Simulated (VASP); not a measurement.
Cd3Te2:

```
Cd Te
1.0
     3.51079    2.02695    2.90604
    -3.51079    2.02695    2.90604
     0.00000   -4.05391    2.90604
Cd Te
3 2
Direct
  0.50000 0.24700 0.75300
  0.75300 0.50000 0.24700
  0.24700 0.75300 0.50000
  0.25500 0.25500 0.25500
  0.74500 0.74500 0.74500
```

The cell was generated, and may not be a known phase.

```yaml
Program: VASP 6.6.1
Task: relaxation of cell and atoms
Functional: PBE
Potentials_or_basis: VASP PAW PBE potentials, release 64 (Cd, Te)
Cutoff: 500 eV
k_mesh: 3 × 3 × 3
Occupations: gaussian, width 0.2 eV
Spin: no spin polarisation
```

At the start: pressure 18.8 GPa; volume 24.82 Å³/atom.

Q: How do energy, volume and symmetry change on relaxing?

A: Over 6 steps the energy falls by 360.3 meV/atom and the volume is 32.58 Å³/atom (+31.3 %); space group R32 (No. 155, to 0.1 Å) before and after.

The path:
```
step  energy change (eV)  largest force (eV/Å)  pressure (GPa)  volume (Å³)
   1              0.0000                1.9923           18.75       124.08
   2             -1.5092                0.5248           -3.22       183.88
   3             -1.7886                0.0991            0.29       160.53
   4             -1.7891                0.1282            0.05       161.64
   5             -1.7973                0.0662           -0.04       162.16
   6             -1.8015                0.0396           -0.14       162.88
```

Final structure:
```xyz
5
Lattice="3.8645 2.2312 3.1485 -3.8645 2.2312 3.1485 0.0000 -4.4623 3.1485" Properties=species:S:1:pos:R:3 pbc="T T T"
Cd    0.9864   -1.7085    4.7227
Cd    0.9864    1.7085    4.7227
Cd   -1.9729    0.0000    4.7227
Te    0.0000    0.0000    2.3480
Te    0.0000    0.0000    7.0974
```

Caveat: the k points lie up to 0.38 Å⁻¹ apart in the final cell, too coarse for converged energies and pressures of a metal; the volume moved by over 15 % at a fixed basis, so the end points are rough; the relaxation stopped at a loose force limit of 0.08 eV/Å, so its end isn't a converged minimum.

Cost: the PBE cell relaxation behind this (5 atoms in its input) took 2.2 min (wall time) on one MPI rank of Intel Xeon (Emerald Rapids). Launch command: `mpirun -np 1 vasp_std > vasp.out`. The host was shared with other jobs.
